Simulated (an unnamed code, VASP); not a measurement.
One calculation of Nb3MoS8, two programs

INCAR

```
  ALGO = Normal
  EDIFF = 1E-6
  ENCUT = 500
  GGA = PE
  GGA_COMPAT = False
  ISIF = 2
  ISMEAR = 0
  LASPH = True
  LCHARG = False
  LREAL = False
  LWAVE = False
  NBANDS = 62
  NELM = 120
  PREC = Accurate
  SIGMA = 0.2
```

KPOINTS

```
k-points
0
Gamma
  6 6 1
```

File POSCAR:

```
Nb3MoS8
1.0
    3.3079377848      0.0000000000      0.0000000000
   -1.6539688924      2.8647581557      0.0000000000
    0.0000000000      0.0000000000     29.5867734506
Nb Mo S
3 1 8
Direct
    0.6666666667      0.3333333333      0.7500449352
    0.6666666667      0.3333333333      0.2499550648
    0.3333333333      0.6666666667      0.0000000000
    0.3333333333      0.6666666667      0.5000000000
    0.0000000000      0.0000000000      0.8032386407
    0.0000000000      0.0000000000      0.3031954143
    0.0000000000      0.0000000000      0.6968045857
    0.0000000000      0.0000000000      0.1967613593
    0.0000000000      0.0000000000      0.0532193795
    0.0000000000      0.0000000000      0.5515000648
    0.0000000000      0.0000000000      0.9467806205
    0.0000000000      0.0000000000      0.4484999352
```

Input for the unnamed code:

```yaml
crystal:
  lattice:
    - [3.3079377848, 0.0, 0.0]
    - [-1.6539688924, 2.8647581557, 0.0]
    - [0.0, 0.0, 29.5867734506]
  atoms:
    - { symbol: Nb, position: [0.6666666667, 0.3333333333, 0.7500449352] }
    - { symbol: Nb, position: [0.6666666667, 0.3333333333, 0.2499550648] }
    - { symbol: Nb, position: [0.3333333333, 0.6666666667, 0.0] }
    - { symbol: Mo, position: [0.3333333333, 0.6666666667, 0.5] }
    - { symbol: S, position: [0.0, 0.0, 0.8032386407] }
    - { symbol: S, position: [0.0, 0.0, 0.3031954143] }
    - { symbol: S, position: [0.0, 0.0, 0.6968045857] }
    - { symbol: S, position: [0.0, 0.0, 0.1967613593] }
    - { symbol: S, position: [0.0, 0.0, 0.0532193795] }
    - { symbol: S, position: [0.0, 0.0, 0.5515000648] }
    - { symbol: S, position: [0.0, 0.0, 0.9467806205] }
    - { symbol: S, position: [0.0, 0.0, 0.4484999352] }
basis:
  ecutwfc: 420
kpoints:
  mp_grid: { grid: [6, 6, 1] }
hamiltonian:
  xc: pbe
scf:
  occupations: { method: gaussian, width: 0.2 }
  lower_state_search: "off"
output:
  forces: true
  stress: true
  eigenvalues: true
```

Alike in both runs: task single point; functional PBE; k mesh 6 × 6 × 1; occupations gaussian, width 0.2 eV; no spin polarisation.

|  | VASP | unnamed code |
| --- | --- | --- |
| version | VASP 6.6.1 | unnamed code |
| potentials or method | VASP PAW PBE potentials, release 64 (Nb_sv, Mo_sv, S), cutoff 500 eV | scalar-relativistic, plane waves, PAW |
| valence electrons in the cell | 101 | 101 |

VASP gave:

* gap on the k mesh at the Fermi level (eV): none
* pressure (GPa): -0.2
* rms of the force components (eV/Å): 0.005

**Question.** Estimate the unnamed code's values.

**Answer.** gap on the k mesh at the Fermi level (eV): none; pressure (GPa): 0.1; rms of the force components (eV/Å): 0.009.

Atom by atom the forces differ by 0.014 eV/Å (rms over components). A gap of «none» marks a metal or a gap that the smearing closes. With one functional, cell and mesh, what is left measures potentials, basis and numerics.

The k mesh is coarse, so the values compare programs but aren't converged.

Cost of the runs:

|  | unnamed code | VASP |
| --- | --- | --- |
| wall time | 3 s | not given |
| run on | 4 threads | 1 core |
| processor | Arm Neoverse V1 | Intel Xeon Platinum 8488C (Sapphire Rapids) |
| launch command | `dft run input.yaml --threads 4 --pin off --max-ram 8192MiB --backend cpu --events-out ev --progress --plain --runs-dir out` | `mpirun -np 1 vasp_std > vasp.out` |

Each run was timed once on a host shared with other jobs, which can slow it. A run may also have computed things that aren't shown. The unnamed code was a development build. These times show the scale of the cost.
